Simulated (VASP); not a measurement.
## Tl: single point with LDA

The system is Tl.

```
Tl
1.0
     3.22942    0.00000    0.00000
    -1.61471    2.79676    0.00000
     0.00000    0.00000    3.05113
Tl
1
Cartesian
  0.0000 0.0000 0.0000
```

This isn't the form of Tl at room conditions, which is hcp.

```yaml
Program: VASP 6.6.1
Task: single point
Functional: LDA
Potentials_or_basis: VASP PAW LDA potentials, release 64 (Tl_d)
Cutoff: 520 eV
k_mesh: 14 × 14 × 13
Occupations: fermi-dirac, width 0.05 eV
Spin: no spin polarisation
```

| Item | Value |
| --- | --- |
| Pressure | 1.3 GPa |
| Band gap on the k mesh | zero (an odd number of electrons rules out a gap without spin polarisation) |

Levels at points of the mesh, in eV from the Fermi level:
| k point | band 4 | band 5 | band 6 | band 7 | band 8 | band 9 | band 10 | band 11 |
| --- | --- | --- | --- | --- | --- | --- | --- | --- |
| (0.00, 0.00, 0.00) | -11.15 | -11.15 | -10.57 | 7.13 | 9.60 | 9.60 | 11.16 | 11.42 |
| (0.50, 0.00, 0.00) | -11.23 | -11.06 | -5.64 | -3.30 | 5.28 | 9.77 | 11.48 | 12.43 |

It took 22 s on 1 thread of Intel Xeon 8481C (shared host), peak memory 0.17 GiB.

Caveat: spin-orbit coupling is left out, which moves the levels of the heavy elements.
